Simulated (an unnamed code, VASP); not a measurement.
**Two plane-wave programs on Hg**

INCAR

```
ALGO = Normal ; EDIFF = 1E-6
ENCUT = 520 ; GGA = PS
ISIF = 2 ; ISMEAR = -1
LASPH = T ; LCHARG = T
LELF = T ; LREAL = F
LVHAR = T ; LWAVE = F
NBANDS = 12 ; NELM = 80
PREC = Accurate ; SIGMA = 0.1
```

KPOINTS

```
k-points
0
Gamma
  18 18 18
```

File POSCAR:

```
Hg
1.0
    1.7238453582      0.9952625816      2.1353030507
   -1.7238453582      0.9952625816      2.1353030507
    0.0000000000     -1.9905251632      2.1353030507
Hg
1
Direct
    0.0000000000      1.0000000000      1.0000000000
```

Input for the unnamed code:

```yaml
crystal:
  lattice:
    - [1.7238453737, 0.9952625905, 2.135303042]
    - [-1.7238453737, 0.9952625905, 2.135303042]
    - [0.0, -1.9905251811, 2.135303042]
  atoms:
    - { symbol: Hg, position: [0.0, 0.0, 0.0] }
hamiltonian:
  xc: pbesol
  pseudopotentials:
    kind: paw
    paw:
      Hg: "pseudopotentials/Hg.paw"
basis:
  ecutwfc: 420
  fft_grid_basis: typed
kpoints:
  mp_grid: { grid: [18, 18, 18], shift: [0, 0, 0] }
magnetization:
  spin_polarized: false
scf:
  occupations: { method: fermi_dirac, width: 0.1 }
output:
  stress: true
```

Alike in both runs: task single point; functional PBEsol; k mesh 18 × 18 × 18; occupations fermi-dirac, width 0.1 eV; no spin polarisation.

|  | VASP | unnamed code |
| --- | --- | --- |
| version | VASP 6.6.1 | unnamed code |
| potentials or method | VASP PAW PBE potentials, release 64 (Hg) | plane waves (420 eV) with PAW, scalar-relativistic |
| plane-wave cutoff (eV) | 520 | 420 |
| valence electrons in the cell | 12 | 20 |

```tsv
	VASP	unnamed code	unnamed code less VASP
pressure (GPa)	5.4	4.8	-0.66
traceless stress, the component that is largest in VASP (GPa)	1.33	1.08	-0.257
```

VASP's potentials were made for PBE, not for PBEsol, and the unnamed code warns of the same on its side. VASP's potentials hold 12 valence electrons a cell and the unnamed code's 20, so a difference there can come from the potentials and not from the codes.

Neither program's run includes spin-orbit coupling.
